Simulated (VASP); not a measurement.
# Zr (Im-3m) in VASP: notebook

The runs below take Zr through single point, relaxation of cell and atoms, with r2SCAN.

Everything below comes from runs of VASP 6.6.1. Logs are shortened: lines on timing, memory, paths and dates and some standing lists are left out, and cuts for length are marked.

### Step 1. The cell of the first run

It takes space group Im-3m (No. 229, cubic). Conventional cell: a = 3.582 Å, b = 3.582 Å, c = 3.582 Å, α = 90.00°, β = 90.00°, γ = 90.00°. Zr (site symmetry m-3m) has 14 Zr at 3.10 to 3.58 Å within 4.1 Å.

This isn't the form of Zr at room conditions, which is hcp.

### Step 2. Single point, r2SCAN

POSCAR

```
Zr
1.0
   -1.7909365460      1.7909365460      1.7909365460
    1.7909365460     -1.7909365460      1.7909365460
    1.7909365460      1.7909365460     -1.7909365460
Zr
1
Direct
    0.0000000000      0.0000000000      0.0000000000
```

INCAR.step1

```
SYSTEM = Zr
ALGO = Normal ; EDIFF = 1E-4
ENCUT = 520 ; GGA = PE
ISMEAR = 0 ; LASPH = .TRUE.
LCHARG = .FALSE. ; LREAL = .FALSE.
LWAVE = .TRUE. ; NBANDS = 12
NELM = 80 ; PREC = Accurate
SIGMA = 0.1
```

INCAR.step2

```
SYSTEM = Zr
ALGO = Normal ; EDIFF = 1E-6
ENCUT = 520 ; ISIF = 2
ISMEAR = 0 ; ISTART = 1
LASPH = .TRUE. ; LCHARG = .FALSE.
LMIXTAU = .TRUE. ; LREAL = .FALSE.
LWAVE = .FALSE. ; METAGGA = R2SCAN
NBANDS = 12 ; NELM = 80
PREC = Accurate ; SIGMA = 0.1
```

KPOINTS

```
k-points
0
G
  16 16 16
  0 0 0
```

Potentials or basis: VASP PAW PBE potentials, release 64 (Zr_sv).

On the command line:

```bash
$ cat potpaw_PBE.64/Zr_sv/POTCAR > POTCAR
$ cp INCAR.step1 INCAR
$ mpirun -np 1 vasp_std > vasp.out
$ cp INCAR.step2 INCAR
$ mpirun -np 1 vasp_std > vasp.out
```

OUTCAR:

```text
SYSTEM = Zr
   EDIFF = 1E-6
   ENCUT = 520
   ISIF = 2
   ISMEAR = 0
   ISTART = 1
   LASPH = .TRUE.
   LREAL = .FALSE.
   METAGGA = R2SCAN
   NELM = 80
   PREC = Accurate

 ion  position               nearest neighbor table
   1  0.000  0.000  0.000-

  LATTYP: Found a body centered cubic cell.
 ALAT       =     3.5818730920

  Lattice vectors:

 A1 = (  -1.7909365460,   1.7909365460,   1.7909365460)
 A2 = (   1.7909365460,  -1.7909365460,   1.7909365460)
 A3 = (   1.7909365460,   1.7909365460,  -1.7909365460)

Analysis of symmetry for initial positions (statically):
=====================================================================
 Subroutine PRICEL returns:
 Original cell was already a primitive cell.

 Routine SETGRP: Setting up the symmetry group for a
 body centered cubic supercell.

 Subroutine GETGRP returns: Found 48 space group operations
 (whereof 48 operations were pure point group operations)
 out of a pool of 48 trial point group operations.

The static configuration has the point symmetry O_h .

Analysis of symmetry for dynamics (positions and initial velocities):
=====================================================================
 Subroutine PRICEL returns:
 Original cell was already a primitive cell.

 Routine SETGRP: Setting up the symmetry group for a
 body centered cubic supercell.

 Subroutine GETGRP returns: Found 48 space group operations
 (whereof 48 operations were pure point group operations)
 out of a pool of 48 trial point group operations.

The dynamic configuration has the point symmetry O_h .

 Subroutine INISYM returns: Found 48 space group operations
 (whereof 48 operations are pure point group operations),
 and found     1 'primitive' translations

----------------------------------------------------------------------------------------

                                     Primitive cell

  volume of cell :      22.9774

  direct lattice vectors                    reciprocal lattice vectors
    -1.790936546  1.790936546  1.790936546     0.000000000  0.279183537  0.279183537
     1.790936546 -1.790936546  1.790936546     0.279183537  0.000000000  0.279183537
     1.790936546  1.790936546 -1.790936546     0.279183537  0.279183537  0.000000000

  length of vectors
     3.101993091  3.101993091  3.101993091     0.394825145  0.394825145  0.394825145

  position of ions in fractional coordinates (direct lattice)
     0.000000000  0.000000000  0.000000000

  ion indices of the primitive-cell ions
   primitive index   ion index
                 1           1
[... 80 lines left out ...]
   POTIM  = 0.5000    time-step for ionic-motion
   TEBEG  =    0.0;   TEEND  =   0.0 temperature during run
   PSTRESS=    0.0 pullay stress
   NELECT =      12.0000    total number of electrons
   NUPDOWN=      -1.0000    fix difference up-down
   EMIN   =  10.00;   EMAX   =-10.00  energy-range for DOS
   EFERMI =   0.00;   METHOD = LEGACY
   ISMEAR =     0;   SIGMA  =   0.10  broadening in eV -4-tet -1-fermi 0-gaus
   EFERMI_NEDOS =   21; number of points for ismear=-14 and -15
   IALGO  =     38    algorithm
   IMIX   =      4    mixing-type and parameters
     AMIX     =   0.40;   BMIX     =  1.00
     AMIX_MAG =   1.60;   BMIX_MAG =  1.00
  volume/ion in A,a.u.               =      22.98       155.06
  Fermi-wavevector in a.u.,A,eV,Ry     =   1.318363  2.491345 23.648032  1.738081
  Thomas-Fermi vector in A             =   2.448338
   LORBIT       =      0    0 simple, 1 ext, 2 COOP (PROOUT), +10 PAW based schemes
   METAGGA = R2SCAN    functional components
   LHFCALC =     F    Hartree Fock is set to
   AEXX    =    0.0000 exact exchange contribution
   IVDW    =     0    specifies the selected vdW correction
   LEPSILON=     F    determine dielectric tensor
   LRPA    =     F    only Hartree local field effects (RPA)
 non-spin polarized calculation
 Gauss-broadening in eV      SIGMA  =   0.10
  energy-cutoff  :      520.00
  volume of cell :       22.98
 maximum number of plane-waves:       637
   NGX = 11   NGY = 11   NGZ = 11

 number of electron      12.0000000 magnetization

 Free energy of the ion-electron system (eV)
  ---------------------------------------------------
  ext. energy  EPLUGINS =         0.00000000
  ---------------------------------------------------
  free energy    TOTEN  =       -22.63553618 eV

  energy without entropy =      -22.62678767  energy(sigma->0) =      -22.63116192

 E-fermi :   8.8817     XC(G=0): -12.0311

 val. band max:        8.8679482043   @ k =   0.3750   0.2500   0.0000
 cond. band min:       8.8824315362   @ k =  -0.3750   0.3750   0.1250
 fundamental gap:      0.0144833318
 Fermi energy:         8.8816859179

 k-point     1 :       0.0000    0.0000    0.0000
  band No.  band energies     occupation
      1     -41.2953      2.00000
      2     -18.0751      2.00000
      3     -18.0751      2.00000
      4     -18.0751      2.00000
      5       3.1458      2.00000
      6      10.2012      0.00000
      7      10.2012      0.00000
      8      10.2012      0.00000
      9      12.7601      0.00000
     10      12.7601      0.00000
     11      21.8505      0.00000
     12      21.8505      0.00000
[... 331 lines left out ...]
 k-point    24 :       0.2500    0.1875    0.0000
  band No.  band energies     occupation
      1     -41.1431      2.00000
      2     -18.9034      2.00000
      3     -18.4125      2.00000
      4     -18.1655      2.00000
      5       6.5259      2.00000
      6       8.3477      2.00000
      7       8.9233      0.55594
      8      12.2339      0.00000
      9      13.4891      0.00000
     10      14.8831      0.00000
     11      20.6702      0.00000
     12      22.2200      0.00000

 [... further k-points ...]

------------------------ aborting loop because EDIFF is reached ----------------------------------------

  FORCE on cell =-STRESS in cart. coord.  units (eV):
  Direction    XX          YY          ZZ          XY          YZ          ZX
  --------------------------------------------------------------------------------------
  -------------------------------------------------------------------------------------
  Total        0.0027467      0.0027467      0.0027467      0.0000000      0.0000000      0.0000000
  in kB        0.1915216      0.1915216      0.1915216      0.0000000      0.0000000      0.0000000
  external PRESSURE =       0.1915216 kB  Pullay stress =       0.0000000 kB

 VOLUME and BASIS-vectors are now :
 -----------------------------------------------------------------------------
  energy-cutoff  :      520.00
  volume of cell :       22.98
      direct lattice vectors                 reciprocal lattice vectors
    -1.790936546  1.790936546  1.790936546     0.000000000  0.279183537  0.279183537
     1.790936546 -1.790936546  1.790936546     0.279183537  0.000000000  0.279183537
     1.790936546  1.790936546 -1.790936546     0.279183537  0.279183537  0.000000000

 POSITION                                       TOTAL-FORCE (eV/Angst)
 -----------------------------------------------------------------------------------
      0.00000      0.00000      0.00000         0.000000      0.000000      0.000000
 -----------------------------------------------------------------------------------
    total drift:                                0.000000      0.000000      0.000000

  FREE ENERGIE OF THE ION-ELECTRON SYSTEM (eV)
  ---------------------------------------------------
  free  energy   TOTEN  =       -22.6355361822 eV

  energy  without entropy=      -22.6267876655  energy(sigma->0) =      -22.63116192
```

OSZICAR.step1:

```text
N       E                     dE             d eps       ncg     rms          rms(c)
DAV:   1     0.877367053709E+02    0.87737E+02   -0.68727E+03  3496   0.996E+02
DAV:   2    -0.561810068491E+01   -0.93355E+02   -0.90708E+02  4036   0.270E+02
DAV:   3    -0.871297907170E+01   -0.30949E+01   -0.30474E+01  5256   0.416E+01
DAV:   4    -0.876325883660E+01   -0.50280E-01   -0.50256E-01  3980   0.520E+00
DAV:   5    -0.876439101363E+01   -0.11322E-02   -0.11321E-02  4984   0.565E-01    0.104E+01
DAV:   6    -0.848652440525E+01    0.27787E+00   -0.36695E-01  3764   0.560E+00    0.416E+00
DAV:   7    -0.843720416901E+01    0.49320E-01   -0.18815E-01  4316   0.381E+00    0.666E-01
DAV:   8    -0.844020396608E+01   -0.29998E-02   -0.11181E-02  4060   0.121E+00    0.102E-01
DAV:   9    -0.844021330112E+01   -0.93350E-05   -0.43468E-04  4516   0.180E-01
   1 F= -.84402133E+01 E0= -.84351953E+01  d E =-.100359E-01
```

It took 3.5 min on 1 thread of Intel Xeon 8259CL, shared host; peak memory 0.17 GiB.

Results:

- Free energy: -22.6355 eV
- Pressure: 0.0 GPa
- Band gap on the k mesh: zero (bands 6 and 7 overlap by 2.08 eV)

Caveat: the PAW data sets were made with another functional, which shifts forces and pressure a little.

### Step 3. Relaxation of cell and atoms, r2SCAN

This run uses another cell than the first one, of 20.67 Å³/atom.

POSCAR

```
Zr
1.0
   -1.7287789202      1.7287789202      1.7287789202
    1.7287789202     -1.7287789202      1.7287789202
    1.7287789202      1.7287789202     -1.7287789202
Zr
1
Direct
    0.0000000000      0.0000000000      0.0000000000
```

INCAR.step1

```
ALGO = Normal
EDIFF = 1E-4
ENCUT = 600
GGA = PE
ISMEAR = 0
LASPH = True
LCHARG = False
LREAL = False
LWAVE = True
NELM = 100
PREC = Accurate
SIGMA = 0.1
```

INCAR.step2

```
ALGO = Normal
EDIFF = 1E-7
EDIFFG = -0.05
ENCUT = 600
IBRION = 2
ISIF = 3
ISMEAR = 0
ISTART = 1
LASPH = True
LCHARG = False
LMIXTAU = True
LREAL = False
LWAVE = False
METAGGA = R2SCAN
NELM = 100
NSW = 80
PREC = Accurate
SIGMA = 0.1
```

KPOINTS

```
k-points
0
Gamma
  8 8 8
```

Potentials or basis: VASP PAW PBE potentials, release 64 (Zr_sv).

On the command line:

```bash
$ cat potpaw_PBE.64/Zr_sv/POTCAR > POTCAR
$ cp INCAR.step1 INCAR
$ mpirun -np 1 vasp_std > vasp.out
$ cp INCAR.step2 INCAR
$ mpirun -np 1 vasp_std > vasp.out
```

Wall time 3.4 min (1 thread of Intel Xeon 8259CL, shared host); peak memory 0.15 GiB.

It converged, with:

```yaml
Free_energy: -22.6320 eV
Relaxed_volume: 23.17 Å³/atom
Relaxed_cell: a = 3.111 Å, b = 3.111 Å, c = 3.111 Å, α = 109.47°, β = 109.47°, γ = 109.47°
Space_group_after_relaxing_to_0.1_Å: Im-3m (No. 229)
Energy_gained_by_relaxing: 87.5 meV/atom
Ionic_steps: 3
Pressure_after_relaxing: -0.2 GPa
Band_gap_on_the_k_mesh: zero (bands 6 and 7 overlap by 1.90 eV)
```

The path:
```
step  energy change (eV)  largest force (eV/Å)  pressure (GPa)  volume (Å³)
   1              0.0000                0.0000           12.06        20.67
   2             -0.0159                0.0000           -8.30        25.68
   3             -0.0875                0.0000           -0.20        23.17
```

Final structure:
```xyz
1
Lattice="-1.7959 1.7959 1.7959 1.7959 -1.7959 1.7959 1.7959 1.7959 -1.7959" Properties=species:S:1:pos:R:3 pbc="T T T"
Zr    0.0000    0.0000    0.0000
```

Levels at points of the mesh, in eV from the Fermi level:
| k point | band 4 | band 5 | band 6 | band 7 | band 8 | band 9 |
| --- | --- | --- | --- | --- | --- | --- |
| (0.00, 0.00, 0.00) | -27.00 | -5.72 | 1.31 | 1.31 | 1.31 | 3.85 |
| (0.50, 0.00, 0.00) | -27.01 | -2.93 | -0.61 | 1.50 | 3.88 | 4.56 |
| (0.50, 0.50, 0.50) | -27.69 | -2.73 | -2.73 | 5.94 | 5.94 | 5.94 |

Caveat: the PAW data sets were made with another functional, which shifts forces and pressure a little.

The gap in the log of VASP goes by the Fermi energy; the results here count the filled bands.